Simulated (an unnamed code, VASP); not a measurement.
## TaN: VASP beside the unnamed code

File INCAR:

```
SYSTEM = TaN
  PREC = Accurate
  ENCUT = 520
  EDIFF = 1E-7
  ISMEAR = 0
  SIGMA = 0.15
  LREAL = .False.
  LASPH = .True.
  NELM = 80
  ALGO = Normal
  ISIF = 2
  LWAVE = .False.
  LCHARG = .False.
  GGA = PE
  NBANDS = 15
```

File KPOINTS:

```
Automatic mesh
0
Gamma
  18 18 16
  0 0 0
```

POSCAR

```
TaN
1.0
    2.9502209615      0.0000000000      0.0000000000
   -1.4751104807      2.5549662994      0.0000000000
    0.0000000000      0.0000000000      2.8977748891
Ta N
1 1
Direct
    0.3333333333      0.6666666667      0.5000000000
    0.0000000000      0.0000000000      0.0000000000
```

Input for the unnamed code:

```yaml
crystal:
  lattice:
    - [2.9502209615, 0.0, 0.0]
    - [-1.4751104807, 2.5549662994, 0.0]
    - [0.0, 0.0, 2.8977748891]
  atoms:
    - { symbol: Ta, position: [0.3333333333, 0.6666666667, 0.5] }
    - { symbol: "N", position: [0.0, 0.0, 0.0] }
basis:
  ecutwfc: 520.0
kpoints:
  mp_grid: { grid: [18, 18, 16] }
hamiltonian:
  xc: pbe
scf:
  occupations: { method: gaussian, width: 0.15 }
output:
  forces: true
  stress: true
  eigenvalues: true
  write_density: true
  write_potential: true
  elf: true
  volumetric_format: npy
```

Alike in both runs: task single point; functional PBE; k mesh 18 × 18 × 16; occupations gaussian, width 0.15 eV; no spin polarisation.

|  | VASP | unnamed code |
| --- | --- | --- |
| version | VASP 6.6.1 | unnamed code |
| potentials or method | VASP PAW PBE potentials, release 64 (Ta_pv, N) | scalar-relativistic, plane waves, PAW |
| plane-wave cutoff (eV) | 520 | 520 |
| valence electrons in the cell | 16 | 18 |

|  | VASP | unnamed code | unnamed code less VASP |
| --- | --- | --- | --- |
| gap on the k mesh at the Fermi level (eV) | none | none | - |
| pressure (GPa) | 0.6 | 0.0 | -0.65 |
| traceless stress, the component that is largest in VASP (GPa) | 0.12 | 0.00 | -0.115 |

A gap of «none» marks a metal or a gap that the smearing closes. VASP's potentials hold 16 valence electrons a cell and the unnamed code's 18, so a difference there can come from the potentials and not from the codes.

Neither program's run includes spin-orbit coupling.

How long it took:

- unnamed code: 15 s of wall time on 1 thread of an Arm Neoverse V1, started by `dft run input.yaml --threads 1 --pin off --max-ram 2048MiB --backend cpu --events-out ev --progress --plain --runs-dir out`.

Each run was timed once on a shared host, so it is rough. A time includes anything else that the run computed. The unnamed code was a development build. These times show the scale of the cost.
